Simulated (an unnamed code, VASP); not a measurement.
# RbY2 in VASP and in the unnamed code

```xyz
3
Lattice="5.2362 0.0000 0.0000 -2.6181 4.5347 0.0000 0.0000 0.0000 3.6829" Properties=species:S:1:pos:R:3 pbc="T T T"
Rb    0.0000    0.0000    0.0000
Y     0.0000    3.0231    1.8415
Y     2.6181    1.5116    1.8415
```

Alike in both runs: task relaxation of cell and atoms; functional PBE; k mesh 6 × 6 × 6; occupations gaussian, width 0.1 eV; no spin polarisation.

|  | VASP | unnamed code |
| --- | --- | --- |
| version | VASP 6.6.1 | unnamed code |
| potentials or method | VASP PAW PBE potentials, release 64 (Rb_sv, Y_sv), cutoff 600 eV | scalar-relativistic, plane waves, PAW |
| valence electrons in the cell | 31 | 31 |

|  | VASP | unnamed code | unnamed code less VASP |
| --- | --- | --- | --- |
| gap on the k mesh at the Fermi level, each at its own relaxed structure (eV) | none | none | - |
| relaxed volume (Å³/atom) | 41.25 | 40.95 | -0.303 |
| relaxed length of the cell vector where the two differ most in proportion (Å) | 6.442 | 6.423 | -0.0187 |

A gap of «none» marks a metal or a gap that the smearing closes.

Noted on VASP's run: the volume moved by over 15 %.

Cost of the runs:

- unnamed code: 29 s of wall time on 1 thread of an Arm Neoverse V1, started by `dft run input.yaml --threads 1 --pin off --max-ram 2560MiB --backend cpu --events-out ev --progress --plain --runs-dir out`.

Each run was timed once on a shared host, so it is rough. The unnamed code's time covers its whole relaxation, of 8 steps. The unnamed code was a development build. These times show the scale of the cost.
